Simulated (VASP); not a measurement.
# Al3Ru2 (I4/mmm) in VASP: a series of runs, part 2 of 2

VASP 6.6.1.

### 3 Single point, r2SCAN

Input file POSCAR:

```
Al3Ru2
1.0
   -1.5389008750      1.5389008750      7.1431020300
    1.5389008750     -1.5389008750      7.1431020300
    1.5389008750      1.5389008750     -7.1431020300
Al Ru
3 2
Direct
    0.0000000000      0.0000000000      0.0000000000
    0.8061846200      0.8061846200      0.0000000000
    0.1938153800      0.1938153800      0.0000000000
    0.6058685700      0.6058685700      0.0000000000
    0.3941314300      0.3941314300      0.0000000000
```

Input file INCAR.step1:

```
ALGO = Normal ; EDIFF = 1E-4
ENCUT = 520 ; GGA = PE
ISMEAR = 0 ; LASPH = True
LCHARG = False ; LREAL = False
LWAVE = True ; NBANDS = 26
NELM = 60 ; PREC = Accurate
SIGMA = 0.1
```

Input file INCAR.step2:

```
ALGO = Normal ; EDIFF = 1E-7
ENCUT = 520 ; ISIF = 2
ISMEAR = 0 ; ISTART = 1
LASPH = True ; LCHARG = True
LELF = True ; LMIXTAU = True
LREAL = False ; LVHAR = True
LWAVE = False ; METAGGA = R2SCAN
NBANDS = 26 ; NELM = 60
PREC = Accurate ; SIGMA = 0.1
```

Input file KPOINTS:

```
Automatic mesh
0
Gamma
  12 12 12
  0.5 0.5 0.5
```

Potentials or basis: VASP PAW PBE potentials, release 64 (Al, Ru_pv).

Launch:

```
> cat potpaw_PBE.64/Al/POTCAR potpaw_PBE.64/Ru_pv/POTCAR > POTCAR
> cp INCAR.step1 INCAR
> mpirun -np 1 vasp_std > vasp.out
> cp INCAR.step2 INCAR
> mpirun -np 1 vasp_std > vasp.out
```

OUTCAR:

```text
EDIFF = 1E-7
   ENCUT = 520
   ISIF = 2
   ISMEAR = 0
   ISTART = 1
   LASPH = True
   LREAL = False
   METAGGA = R2SCAN
   NELM = 60
   PREC = Accurate

 ion  position               nearest neighbor table
   1  0.000  0.000  0.000-   5 2.65   4 2.65   4 2.65   4 2.65   4 2.65   5 2.65   5 2.65   5 2.65
                             2 2.77   3 2.77
   2  0.806  0.806  0.000-   5 2.51   5 2.51   5 2.51   5 2.51   3 2.70   3 2.70   3 2.70   3 2.70
                             1 2.77   4 2.86
   3  0.194  0.194  0.000-   4 2.51   4 2.51   4 2.51   4 2.51   2 2.70   2 2.70   2 2.70   2 2.70
                             1 2.77   5 2.86
   4  0.606  0.606  0.000-   3 2.51   3 2.51   3 2.51   3 2.51   1 2.65   1 2.65   1 2.65   1 2.65
                             2 2.86   5 3.02
   5  0.394  0.394  0.000-   2 2.51   2 2.51   2 2.51   2 2.51   1 2.65   1 2.65   1 2.65   1 2.65
                             3 2.86   4 3.02

  LATTYP: Found a body centered tetragonal cell.
 ALAT       =     3.0778017500
 C/A-ratio  =     4.6416907977

  Lattice vectors:

 A1 = (  -1.5389008750,   1.5389008750,   7.1431020300)
 A2 = (   1.5389008750,  -1.5389008750,   7.1431020300)
 A3 = (   1.5389008750,   1.5389008750,  -7.1431020300)

Analysis of symmetry for initial positions (statically):
=====================================================================
 Subroutine PRICEL returns:
 Original cell was already a primitive cell.

 Routine SETGRP: Setting up the symmetry group for a
 body centered tetragonal supercell.

 Subroutine GETGRP returns: Found 16 space group operations
 (whereof 16 operations were pure point group operations)
 out of a pool of 16 trial point group operations.

The static configuration has the point symmetry D_4h.

Analysis of symmetry for dynamics (positions and initial velocities):
=====================================================================
 Subroutine PRICEL returns:
[... 134 lines left out ...]
     AMIX     =   0.40;   BMIX     =  1.00
     AMIX_MAG =   1.60;   BMIX_MAG =  1.00
  volume/ion in A,a.u.               =      13.53        91.33
  Fermi-wavevector in a.u.,A,eV,Ry     =   1.338709  2.529792 24.383552  1.792140
  Thomas-Fermi vector in A             =   2.467158
   LORBIT       =      0    0 simple, 1 ext, 2 COOP (PROOUT), +10 PAW based schemes
   METAGGA = R2SCAN    functional components
   LHFCALC =     F    Hartree Fock is set to
   AEXX    =    0.0000 exact exchange contribution
   IVDW    =     0    specifies the selected vdW correction
   LEPSILON=     F    determine dielectric tensor
   LRPA    =     F    only Hartree local field effects (RPA)
 non-spin polarized calculation
 Gauss-broadening in eV      SIGMA  =   0.10
  energy-cutoff  :      520.00
  volume of cell :       67.67
 maximum number of plane-waves:      1845
   NGX = 27   NGY = 27   NGZ = 27

 number of electron      37.0000000 magnetization

 Free energy of the ion-electron system (eV)
  ---------------------------------------------------
  ext. energy  EPLUGINS =         0.00000000
  ---------------------------------------------------
  free energy    TOTEN  =       -74.94709387 eV

  energy without entropy =      -74.94056336  energy(sigma->0) =      -74.94382862

 E-fermi :  10.3981     XC(G=0): -13.1656

 val. band max:       10.3902662876   @ k =   0.3750   0.2917   0.0417
 cond. band min:      10.4108941117   @ k =  -0.3750  -0.4583   0.2083
 fundamental gap:      0.0206278241
 Fermi energy:        10.3981417606

 k-point     1 :       0.0417    0.0417    0.0417
  band No.  band energies     occupation
      1     -32.9174      2.00000
      2     -32.8699      2.00000
      3     -32.8689      2.00000
      4     -32.8608      2.00000
      5     -32.8600      2.00000
      6     -32.8154      2.00000
[... 685 lines left out ...]
     25      16.9085      0.00000
     26      17.8922      0.00000

 [... further k-points ...]

------------------------ aborting loop because EDIFF is reached ----------------------------------------

  FORCE on cell =-STRESS in cart. coord.  units (eV):
  Direction    XX          YY          ZZ          XY          YZ          ZX
  --------------------------------------------------------------------------------------
  -------------------------------------------------------------------------------------
  Total       -0.1167292     -0.1167292     -0.0000587      0.0000000     -0.0000000      0.0000000
  in kB       -2.7638977     -2.7638977     -0.0013892      0.0000000     -0.0000000      0.0000000
  external PRESSURE =      -1.8430615 kB  Pullay stress =       0.0000000 kB

 VOLUME and BASIS-vectors are now :
 -----------------------------------------------------------------------------
  energy-cutoff  :      520.00
  volume of cell :       67.67
      direct lattice vectors                 reciprocal lattice vectors
    -1.538900875  1.538900875  7.143102030     0.000000000  0.324907217  0.069997600
     1.538900875 -1.538900875  7.143102030     0.324907217  0.000000000  0.069997600
     1.538900875  1.538900875 -7.143102030     0.324907217  0.324907217  0.000000000

 POSITION                                       TOTAL-FORCE (eV/Angst)
 -----------------------------------------------------------------------------------
      0.00000      0.00000      0.00000         0.000000      0.000000     -0.000000
      0.00000      0.00000     11.51732        -0.000000     -0.000000     -0.076375
      0.00000      0.00000      2.76889         0.000000      0.000000      0.076375
      0.00000      0.00000      8.65556         0.000000      0.000000     -0.068831
      0.00000      0.00000      5.63064         0.000000      0.000000      0.068831
 -----------------------------------------------------------------------------------
    total drift:                                0.000000      0.000000     -0.000000

  FREE ENERGIE OF THE ION-ELECTRON SYSTEM (eV)
  ---------------------------------------------------
  free  energy   TOTEN  =       -74.9470938706 eV

  energy  without entropy=      -74.9405633623  energy(sigma->0) =      -74.94382862
```

Wall time 50 min (1 thread of Intel Xeon Platinum 8488C (Sapphire Rapids), shared host); peak memory 0.59 GiB.

What came out:

```
Free energy            : -74.9471 eV
Pressure               : -0.2 GPa
Largest force          : 0.076 eV/Å
Band gap on the k mesh : zero (an odd number of electrons rules out a gap without spin polarisation)
```

Forces on the atoms (eV/Å):
```
Al   0.000  0.000  0.000
Al   0.000  0.000 -0.076
Al   0.000  0.000  0.076
Ru   0.000  0.000 -0.069
Ru   0.000  0.000  0.069
```

Stress tensor (GPa, compression positive):
```
-0.28  0.00  0.00
 0.00 -0.28  0.00
 0.00  0.00  0.00
```

Caveat: the PAW data sets were made with another functional, which shifts forces and pressure a little.

The gap in the log of VASP goes by the Fermi energy; the results here count the filled bands.